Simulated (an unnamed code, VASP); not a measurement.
**One calculation of Al2O3, two programs**

```
Al O
1.0
     1.48829    0.85927    5.92648
    -1.48829    0.85927    5.92648
     0.00000   -1.71853    5.92648
Al O
2 3
Direct
  0.80707 0.80707 0.80707
  0.30672 0.30672 0.30672
  0.97179 0.97179 0.97179
  0.41789 0.41789 0.41789
  0.19354 0.19354 0.19354
```

Alike in both runs: task single point; functional PBEsol; k mesh 9 × 9 × 9; occupations gaussian, width 0.05 eV; no spin polarisation.

```csv
,VASP,unnamed code
version,VASP 6.6.1,unnamed code
potentials or method,"VASP PAW PBE potentials, release 64 (Al, O), cutoff 600 eV","scalar-relativistic, plane waves, PAW"
valence electrons in the cell,24,24
```

VASP gave:

| Item | Value |
| --- | --- |
| gap on the k mesh at the Fermi level (eV) | 4.21 |
| least direct gap on the mesh (eV) | 4.21 |
| pressure (GPa) | 1.4 |
| traceless stress, the component that is largest in VASP (GPa) | -9.48 |
| rms of the force components (eV/Å) | 0.061 |

Q: Estimate the unnamed code's values.

A: gap on the k mesh at the Fermi level (eV): 4.20; least direct gap on the mesh (eV): 4.20; pressure (GPa): 1.3; traceless stress, the component that is largest in VASP (GPa): -9.25; rms of the force components (eV/Å): 0.061.

VASP's potentials were made for PBE, not for PBEsol, and the unnamed code warns of the same on its side. Atom by atom the forces differ by 0.001 eV/Å (rms over components).

Run times:

- unnamed code: 3.6 s of wall time on 1 thread of an Intel Xeon 6975P-C (Granite Rapids), started by `dft run input.yaml --threads 1 --pin off --max-ram 2048MiB --backend cpu --events-out ev --progress --plain --runs-dir out`.

Each run was timed once on a shared host, so it is rough. A time includes anything else that the run computed. The unnamed code was a development build. These times show the scale of the cost.
